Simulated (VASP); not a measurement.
# TePb (Fm-3m) in VASP: a series of runs

Aim: see how the results for TePb move with the level of theory and the settings. Levels: LDA, HSE06. Tasks: single point.

Program: VASP 6.6.1. These are calculated values, not measurements. Logs are shortened: lines on timing, memory, paths and dates and some standing lists are left out, and cuts for length are marked.

## Step 1: The cell of the first run

Symmetry: Fm-3m, No. 225, cubic system. Conventional cell: a = 6.462 Å, b = 6.462 Å, c = 6.462 Å, α = 90.00°, β = 90.00°, γ = 90.00°. Within 4.3 Å of Pb (site symmetry m-3m) lie 6 Te at 3.23 Å. Within 4.3 Å of Te (site symmetry m-3m) lie 6 Pb at 3.23 Å.

## Step 2: Single point, LDA, non-collinear spin, zero start, spin-orbit coupling

File INCAR:

```
SYSTEM = TePb
  PREC = Accurate
  ENCUT = 520
  EDIFF = 1E-6
  ISMEAR = -1
  SIGMA = 0.05
  LREAL = .FALSE.
  LASPH = .TRUE.
  NELM = 150
  ALGO = Normal
  ISIF = 2
  LWAVE = .FALSE.
  LCHARG = .TRUE.
  LNONCOLLINEAR = .TRUE.
  MAGMOM = 0 0 0 0 0 0
  LORBIT = 11
  LSORBIT = .TRUE.
  GGA_COMPAT = .FALSE.
  LORBMOM = .TRUE.
  LVHAR = .TRUE.
  NBANDS = 32
```

File KPOINTS:

```
regular mesh
0
G
  7 7 7
  0 0 0
```

File POSCAR:

```
TePb
1.0
    0.0000000000      3.2310000000      3.2310000000
    3.2310000000      0.0000000000      3.2310000000
    3.2310000000      3.2310000000      0.0000000000
Pb Te
1 1
Direct
    0.0000000000      0.0000000000      0.0000000000
    0.5000000000      0.5000000000      0.5000000000
```

Potentials or basis: VASP PAW LDA potentials, release 64 (Pb_d, Te).

Run with:

```console
> cat potpaw_LDA.64/Pb_d/POTCAR potpaw_LDA.64/Te/POTCAR > POTCAR
> mpirun -np 1 vasp_ncl > vasp.out
```

OUTCAR:

```text
SYSTEM = TePb
   PREC = Accurate
   ENCUT = 520
   EDIFF = 1E-6
   ISMEAR = -1
   LREAL = .FALSE.
   LASPH = .TRUE.
   NELM = 150
   ISIF = 2
   LNONCOLLINEAR = .TRUE.
   LORBIT = 11
   LSORBIT = .TRUE.

 ion  position               nearest neighbor table
   1  0.000  0.000  0.000-   2 3.23   2 3.23   2 3.23   2 3.23   2 3.23   2 3.23
   2  0.500  0.500  0.500-   1 3.23   1 3.23   1 3.23   1 3.23   1 3.23   1 3.23

  LATTYP: Found a face centered cubic cell.
 ALAT       =     6.4620000000

  Lattice vectors:

 A1 = (   0.0000000000,   3.2310000000,   3.2310000000)
 A2 = (   3.2310000000,   0.0000000000,   3.2310000000)
 A3 = (   3.2310000000,   3.2310000000,   0.0000000000)

Analysis of symmetry for initial positions (statically):
=====================================================================
 Subroutine PRICEL returns:
 Original cell was already a primitive cell.

 Routine SETGRP: Setting up the symmetry group for a
 face centered cubic supercell.

 Subroutine GETGRP returns: Found 48 space group operations
 (whereof 48 operations were pure point group operations)
 out of a pool of 48 trial point group operations.

The static configuration has the point symmetry O_h .

Analysis of symmetry for dynamics (positions and initial velocities):
=====================================================================
 Subroutine PRICEL returns:
 Original cell was already a primitive cell.

 Routine SETGRP: Setting up the symmetry group for a
 face centered cubic supercell.

 Subroutine GETGRP returns: Found 48 space group operations
 (whereof 48 operations were pure point group operations)
 out of a pool of 48 trial point group operations.

The dynamic configuration has the point symmetry O_h .

Analysis of structural, dynamic, and magnetic symmetry:
=====================================================================
 Subroutine PRICEL returns:
 Original cell was already a primitive cell.

 Routine SETGRP: Setting up the symmetry group for a
 face centered cubic supercell.

 Subroutine GETGRP returns: Found 48 space group operations
 (whereof 48 operations were pure point group operations)
 out of a pool of 48 trial point group operations.

The overall configuration has the point symmetry O_h .

 Subroutine INISYM returns: Found 48 space group operations
 (whereof 48 operations are pure point group operations),
 and found     1 'primitive' translations

----------------------------------------------------------------------------------------

                                     Primitive cell

  volume of cell :      67.4592

  direct lattice vectors                    reciprocal lattice vectors
     0.000000000  3.231000000  3.231000000    -0.154750851  0.154750851  0.154750851
     3.231000000  0.000000000  3.231000000     0.154750851 -0.154750851  0.154750851
     3.231000000  3.231000000  0.000000000     0.154750851  0.154750851 -0.154750851

  length of vectors
     4.569324020  4.569324020  4.569324020     0.268036337  0.268036337  0.268036337

  position of ions in fractional coordinates (direct lattice)
     0.000000000  0.000000000  0.000000000
     0.500000000  0.500000000  0.500000000

  ion indices of the primitive-cell ions
   primitive index   ion index
                 1           1
                 2           2

----------------------------------------------------------------------------------------

 KPOINTS: regular mesh

Automatic generation of k-mesh.
 Grid dimensions read from file:
 generate k-points for:    7    7    7

 Generating k-lattice:

  Cartesian coordinates                     Fractional coordinates (reciprocal lattice)
    -0.022107264  0.022107264  0.022107264     0.142857143  0.000000000  0.000000000
     0.022107264 -0.022107264  0.022107264     0.000000000  0.142857143  0.000000000
[... 95 lines left out ...]

 number of electron      20.0000002 magnetization       0.0000000      0.0000000     -0.0000000

 Free energy of the ion-electron system (eV)
  ---------------------------------------------------
  ext. energy  EPLUGINS =         0.00000000
  ---------------------------------------------------
  free energy    TOTEN  =        -9.31658105 eV

  energy without entropy =       -9.31546018  energy(sigma->0) =       -9.31602062

 E-fermi :   5.4902     XC(G=0):  -9.5704

 val. band max:        5.3230866201   @ k =   0.4286   0.0000   0.0000
 cond. band min:       5.6338157164   @ k =   0.4286   0.0000   0.0000
 fundamental gap:      0.3107290962
 Fermi energy:         5.4902443109

 k-point     1 :       0.0000    0.0000    0.0000
  band No.  band energies     occupation
      1     -12.6796      1.00000
      2     -12.6796      1.00000
      3     -12.6796      1.00000
      4     -12.6796      1.00000
      5     -10.1206      1.00000
      6     -10.1206      1.00000
[... 689 lines left out ...]
     31      15.6666      0.00000
     32      15.6666      0.00000

------------------------ aborting loop because EDIFF is reached ----------------------------------------

  FORCE on cell =-STRESS in cart. coord.  units (eV):
  Direction    XX          YY          ZZ          XY          YZ          ZX
  --------------------------------------------------------------------------------------
  -------------------------------------------------------------------------------------
  Total       -0.7454518     -0.7454518     -0.7454518      0.0000000      0.0000000     -0.0000000
  in kB      -17.7047286    -17.7047286    -17.7047286      0.0000000      0.0000000     -0.0000000
  external PRESSURE =     -17.7047286 kB  Pullay stress =       0.0000000 kB

 VOLUME and BASIS-vectors are now :
 -----------------------------------------------------------------------------
  energy-cutoff  :      520.00
  volume of cell :       67.46
      direct lattice vectors                 reciprocal lattice vectors
     0.000000000  3.231000000  3.231000000    -0.154750851  0.154750851  0.154750851
     3.231000000  0.000000000  3.231000000     0.154750851 -0.154750851  0.154750851
     3.231000000  3.231000000  0.000000000     0.154750851  0.154750851 -0.154750851

 POSITION                                       TOTAL-FORCE (eV/Angst)
 -----------------------------------------------------------------------------------
      0.00000      0.00000      0.00000        -0.000000     -0.000000     -0.000000
      3.23100      3.23100      3.23100         0.000000      0.000000      0.000000
 -----------------------------------------------------------------------------------
    total drift:                               -0.000000      0.000000      0.000000

  FREE ENERGIE OF THE ION-ELECTRON SYSTEM (eV)
  ---------------------------------------------------
  free  energy   TOTEN  =        -9.3165810502 eV

  energy  without entropy=       -9.3154601825  energy(sigma->0) =       -9.31602062

 orbital moment (x)

 # of ion     p       d       tot
 ----------------------------------------
  1         0.000   0.000   0.000
  2         0.000   0.000   0.000
 ----------------------------------------
            0.000   0.000   0.000

 orbital moment (y)

 # of ion     p       d       tot
 ----------------------------------------
  1         0.000  -0.000  -0.000
  2         0.000  -0.000  -0.000
 ----------------------------------------
            0.000  -0.000  -0.000

 orbital moment (z)

 # of ion     p       d       tot
 ----------------------------------------
  1         0.000   0.000   0.000
  2         0.000   0.000   0.000
 ----------------------------------------
            0.000   0.000   0.000

 Spin-Orbit-Coupling matrix elements

 Ion:    1  E_soc:     -0.9361362
 l=   1
     0.0000000    -0.0872306    -0.0872306
    -0.0872306     0.0000000    -0.0872306
    -0.0872306    -0.0872306     0.0000000
 l=   2
     0.0000000    -0.0137580     0.0000000    -0.0137580    -0.0550341
    -0.0137580     0.0000000    -0.0412756    -0.0137580    -0.0137585
     0.0000000    -0.0412756     0.0000000    -0.0412756     0.0000000
    -0.0137580    -0.0137580    -0.0412756     0.0000000    -0.0137585
    -0.0550341    -0.0137585     0.0000000    -0.0137585     0.0000000
 l=   3
     0.0000000     0.0000000     0.0000000     0.0000000     0.0000000     0.0000000     0.0000000
     0.0000000     0.0000000     0.0000000     0.0000000     0.0000000     0.0000000     0.0000000
     0.0000000     0.0000000     0.0000000     0.0000000     0.0000000     0.0000000     0.0000000
     0.0000000     0.0000000     0.0000000     0.0000000     0.0000000     0.0000000     0.0000000
     0.0000000     0.0000000     0.0000000     0.0000000     0.0000000     0.0000000     0.0000000
     0.0000000     0.0000000     0.0000000     0.0000000     0.0000000     0.0000000     0.0000000
     0.0000000     0.0000000     0.0000000     0.0000000     0.0000000     0.0000000     0.0000000

 Ion:    2  E_soc:     -0.2253052
 l=   1
     0.0000000    -0.0375930    -0.0375930
    -0.0375930     0.0000000    -0.0375930
    -0.0375930    -0.0375930     0.0000000
 l=   2
     0.0000000    -0.0000125     0.0000000    -0.0000125     0.0000546
    -0.0000125     0.0000000     0.0000410    -0.0000125     0.0000137
     0.0000000     0.0000410     0.0000000     0.0000410     0.0000000
    -0.0000125    -0.0000125     0.0000410     0.0000000     0.0000137
     0.0000546     0.0000137     0.0000000     0.0000137     0.0000000
 l=   3
     0.0000000     0.0000000     0.0000000     0.0000000     0.0000000     0.0000000     0.0000000
     0.0000000     0.0000000     0.0000000     0.0000000     0.0000000     0.0000000     0.0000000
     0.0000000     0.0000000     0.0000000     0.0000000     0.0000000     0.0000000     0.0000000
     0.0000000     0.0000000     0.0000000     0.0000000     0.0000000     0.0000000     0.0000000
     0.0000000     0.0000000     0.0000000     0.0000000     0.0000000     0.0000000     0.0000000
     0.0000000     0.0000000     0.0000000     0.0000000     0.0000000     0.0000000     0.0000000
     0.0000000     0.0000000     0.0000000     0.0000000     0.0000000     0.0000000     0.0000000

 total charge

# of ion       s       p       d       tot
------------------------------------------
    1        1.444   0.626   9.828  11.898
    2        1.387   1.978   0.020   3.386
--------------------------------------------------
tot          2.831   2.604   9.848  15.284

 magnetization (x)

# of ion       s       p       d       tot
------------------------------------------
    1        0.000   0.000  -0.000   0.000
    2        0.000   0.000   0.000   0.000
--------------------------------------------------
tot          0.000   0.000  -0.000   0.000

 magnetization (y)

# of ion       s       p       d       tot
------------------------------------------
    1       -0.000   0.000   0.000  -0.000
    2       -0.000   0.000   0.000   0.000
--------------------------------------------------
tot         -0.000   0.000   0.000  -0.000

 magnetization (z)

# of ion       s       p       d       tot
------------------------------------------
    1        0.000  -0.000  -0.000   0.000
    2       -0.000  -0.000  -0.000  -0.000
--------------------------------------------------
tot         -0.000  -0.000  -0.000  -0.000
```

Wall time 54 s (1 thread of Intel Xeon 6975P-C (Granite Rapids), shared host); peak memory 0.33 GiB.

What came out:

- Free energy: -9.3166 eV
- Pressure: -1.8 GPa
- Net moment: 0.00 μB per cell
- Valence electrons inside the program's atomic spheres: Pb 11.90; Te 3.39

Moments on the atoms (μB; x, y, z):
```
Pb  0.00 0.00 0.00
Te  0.00 0.00 0.00
```

Caveat: this odd mesh misses L, so gap, dielectric constants and Born charges aren't listed.

## Step 3: Single point, HSE06

POSCAR is that of step 2.

File INCAR.step1:

```
PREC = Accurate
ENCUT = 520
EDIFF = 1E-5
ISMEAR = -1
SIGMA = 0.05
LREAL = F
LASPH = T
NELM = 80
ALGO = Normal
ISIF = 2
LWAVE = T
LCHARG = F
NBANDS = 17
GGA = PE
```

File INCAR.step2:

```
PREC = Accurate
ENCUT = 520
EDIFF = 1E-7
ISMEAR = -1
SIGMA = 0.05
LREAL = F
LASPH = T
NELM = 80
ALGO = Normal
ISIF = 2
LWAVE = F
LCHARG = F
GGA = PE
LHFCALC = T
HFSCREEN = 0.2079
PRECFOCK = Normal
NBANDS = 17
ISTART = 1
```

File KPOINTS:

```
Automatic mesh
0
Gamma
  4 4 4
```

Potentials or basis: VASP PAW PBE potentials, release 64 (Pb_d, Te).

Run with:

```console
> cat potpaw_PBE.64/Pb_d/POTCAR potpaw_PBE.64/Te/POTCAR > POTCAR
> cp INCAR.step1 INCAR
> mpirun -np 1 vasp_std > vasp.out
> cp INCAR.step2 INCAR
> mpirun -np 1 vasp_std > vasp.out
```

OUTCAR:

```text
PREC = Accurate
   ENCUT = 520
   EDIFF = 1E-7
   ISMEAR = -1
   LREAL = F
   LASPH = T
   NELM = 80
   ISIF = 2
   GGA = PE
   LHFCALC = T
   HFSCREEN = 0.2079
   PRECFOCK = Normal
   ISTART = 1

 ion  position               nearest neighbor table
   1  0.000  0.000  0.000-   2 3.23   2 3.23   2 3.23   2 3.23   2 3.23   2 3.23
   2  0.500  0.500  0.500-   1 3.23   1 3.23   1 3.23   1 3.23   1 3.23   1 3.23

  LATTYP: Found a face centered cubic cell.
 ALAT       =     6.4620000000

  Lattice vectors:

 A1 = (   0.0000000000,   3.2310000000,   3.2310000000)
 A2 = (   3.2310000000,   0.0000000000,   3.2310000000)
 A3 = (   3.2310000000,   3.2310000000,   0.0000000000)

Analysis of symmetry for initial positions (statically):
=====================================================================
 Subroutine PRICEL returns:
 Original cell was already a primitive cell.

 Routine SETGRP: Setting up the symmetry group for a
 face centered cubic supercell.

 Subroutine GETGRP returns: Found 48 space group operations
 (whereof 48 operations were pure point group operations)
 out of a pool of 48 trial point group operations.

The static configuration has the point symmetry O_h .

Analysis of symmetry for dynamics (positions and initial velocities):
=====================================================================
 Subroutine PRICEL returns:
 Original cell was already a primitive cell.

 Routine SETGRP: Setting up the symmetry group for a
 face centered cubic supercell.

 Subroutine GETGRP returns: Found 48 space group operations
 (whereof 48 operations were pure point group operations)
 out of a pool of 48 trial point group operations.

The dynamic configuration has the point symmetry O_h .
[... 102 lines left out ...]
     AMIX_MAG =   1.60;   BMIX_MAG =  1.00
  volume/ion in A,a.u.               =      33.73       227.62
  Fermi-wavevector in a.u.,A,eV,Ry     =   1.091619  2.062861 16.213147  1.191633
  Thomas-Fermi vector in A             =   2.227868
   LORBIT       =      0    0 simple, 1 ext, 2 COOP (PROOUT), +10 PAW based schemes
   GGA     = PE    functional components
   LHFCALC =     T    Hartree Fock is set to
   PRECFOCK=normal    Normal, Fast or Accurate (Low or Medium for compatibility)
   ENCUT4O =  -1.0   cutoff for four orbital integrals eV
   NKREDX  =     1    reduce k-point grid by
   NKREDY  =     1    reduce k-point grid by
   NKREDZ  =     1    reduce k-point grid by
   AEXX    =    0.2500 exact exchange contribution
   HFSCREEN=    0.2079 screening length (either q_TF or 0.3 A-1)
   HFSCREENC=   0.2079 screening length for correlation (either q_TF or 0.3 A-1)
   ENCUTFOCK=  -1.0 apply spherical cutoff to Coloumb kernel
   IVDW    =     0    specifies the selected vdW correction
   LEPSILON=     F    determine dielectric tensor
   LRPA    =     F    only Hartree local field effects (RPA)
 non-spin polarized calculation
  energy-cutoff  :      520.00
  volume of cell :       67.46
 maximum number of plane-waves:      1837
 NGX is ok and might be reduce to    36

 number of electron      20.0000003 magnetization

 Free energy of the ion-electron system (eV)
  ---------------------------------------------------
  ext. energy  EPLUGINS =         0.00000000
  ---------------------------------------------------
  free energy    TOTEN  =        -8.96426248 eV

  energy without entropy =       -8.96425947  energy(sigma->0) =       -8.96426098

 E-fermi :   5.8934     XC(G=0):  -7.7618

 val. band max:        5.3533932872   @ k =   0.5000   0.0000   0.0000
 cond. band min:       6.4333160974   @ k =   0.5000   0.0000   0.0000
 fundamental gap:      1.0799228102
 Fermi energy:         5.8933567346

 k-point     1 :       0.0000    0.0000    0.0000
  band No.  band energies     occupation
      1     -13.2074      2.00000
      2     -13.2074      2.00000
      3     -13.1897      2.00000
      4     -13.1897      2.00000
      5     -13.1897      2.00000
      6      -7.9273      2.00000
[... 137 lines left out ...]
      4     -13.1823      2.00000
      5     -13.1637      2.00000
      6      -5.8776      2.00000
[... 9 lines left out ...]
     16      17.2437      0.00000
     17      17.2918      0.00000

------------------------ aborting loop because EDIFF is reached ----------------------------------------

  FORCE on cell =-STRESS in cart. coord.  units (eV):
  Direction    XX          YY          ZZ          XY          YZ          ZX
  --------------------------------------------------------------------------------------
  -------------------------------------------------------------------------------------
  Total        0.4106955      0.4106955      0.4106955     -0.0000000      0.0000000      0.0000000
  in kB        9.7541543      9.7541543      9.7541543     -0.0000000      0.0000000      0.0000000
  external PRESSURE =       9.7541543 kB  Pullay stress =       0.0000000 kB

 VOLUME and BASIS-vectors are now :
 -----------------------------------------------------------------------------
  energy-cutoff  :      520.00
  volume of cell :       67.46
      direct lattice vectors                 reciprocal lattice vectors
     0.000000000  3.231000000  3.231000000    -0.154750851  0.154750851  0.154750851
     3.231000000  0.000000000  3.231000000     0.154750851 -0.154750851  0.154750851
     3.231000000  3.231000000  0.000000000     0.154750851  0.154750851 -0.154750851

 POSITION                                       TOTAL-FORCE (eV/Angst)
 -----------------------------------------------------------------------------------
      0.00000      0.00000      0.00000         0.000000      0.000000      0.000000
      3.23100      3.23100      3.23100        -0.000000      0.000000     -0.000000
 -----------------------------------------------------------------------------------
    total drift:                               -0.000000     -0.000001     -0.000001

  FREE ENERGIE OF THE ION-ELECTRON SYSTEM (eV)
  ---------------------------------------------------
  free  energy   TOTEN  =        -8.9642624844 eV

  energy  without entropy=       -8.9642594730  energy(sigma->0) =       -8.96426098
```

OSZICAR.step1:

```text
N       E                     dE             d eps       ncg     rms          rms(c)
DAV:   1     0.144410492133E+03    0.14441E+03   -0.90628E+03   272   0.114E+03
DAV:   2     0.194509357605E+01   -0.14247E+03   -0.13565E+03   297   0.292E+02
DAV:   3    -0.736887883812E+01   -0.93140E+01   -0.92668E+01   344   0.793E+01
DAV:   4    -0.760895810195E+01   -0.24008E+00   -0.23997E+00   342   0.140E+01
DAV:   5    -0.761628687742E+01   -0.73288E-02   -0.73283E-02   414   0.218E+00    0.340E+00
DAV:   6    -0.749554800532E+01    0.12074E+00   -0.27007E-01   357   0.361E+00    0.209E+00
DAV:   7    -0.749218313892E+01    0.33649E-02   -0.90038E-02   365   0.145E+00    0.946E-01
DAV:   8    -0.749392649168E+01   -0.17434E-02   -0.10956E-02   364   0.105E+00    0.171E-01
DAV:   9    -0.749374117519E+01    0.18532E-03   -0.15120E-03   426   0.413E-01    0.788E-02
DAV:  10    -0.749378791673E+01   -0.46742E-04   -0.16511E-04   348   0.947E-02    0.196E-02
DAV:  11    -0.749379280030E+01   -0.48836E-05   -0.36717E-05   372   0.488E-02
   1 F= -.74937928E+01 E0= -.74937592E+01  d E =-.672732E-04
```

Wall time 34 min (1 thread of AMD EPYC 7R43 (Zen 3), shared host); peak memory 0.29 GiB.

What came out:

```yaml
Free_energy: -8.9643 eV
Pressure: 1.0 GPa
Band_gap_on_the_k_mesh: 1.08 eV
```

Caveat: the k points lie up to 0.42 Å⁻¹ apart; the PAW data sets were made with another functional, which shifts forces and pressure a little; spin-orbit coupling is left out, which moves the levels of the heavy elements. A k mesh can miss the band edges.
